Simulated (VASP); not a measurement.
Here is a VASP 6.6.1 calculation.

File INCAR:

```
PREC = Accurate
ENCUT = 520
EDIFF = 1E-6
ISMEAR = 0
SIGMA = 0.05
LREAL = F
LASPH = T
NELM = 60
ALGO = Normal
ISIF = 2
LWAVE = F
LCHARG = T
GGA = CA
LELF = T
LVHAR = T
NBANDS = 11
```

The input KPOINTS:

```
regular mesh
0
Gamma
  12 12 12
```

File POSCAR:

```
C
1.0
    1.2280263465      0.7090013417      3.3470108394
   -1.2280263465      0.7090013417      3.3470108394
    0.0000000000     -1.4180026834      3.3470108394
C
2
Direct
    0.1257586468      0.2121297719      0.2437437978
    0.8360000000      0.8360000000      0.8360000000
```

Potentials or basis: VASP PAW LDA potentials, release 64 (C).

Launch:

```sh
$ cat potpaw_LDA.64/C/POTCAR > POTCAR
$ mpirun -np 1 vasp_std > vasp.out
```

(1) Predict the largest force.

(2) Predict the pressure.

(3) Estimate the band gap on the k mesh.

Answers

(1) 7.205 eV/Å.

(2) 1.1 GPa.

(3) zero (bands 4 and 5 overlap by 0.28 eV).

Caveat: the cell differs from its parent crystal (atom 1 (C) moved by (-0.150, +0.300) A along [1 1 0] and z); the stress differs along the axes, from -9 to 16 GPa; forces of over 1 eV/Å act on the atoms, so gaps and moduli don't describe the material at rest.

Timing: the LDA single point behind this (2 atoms in its input) took 90 s on one MPI rank of Intel Xeon 6975P-C (Granite Rapids). The host was shared with other jobs, which can slow a run.
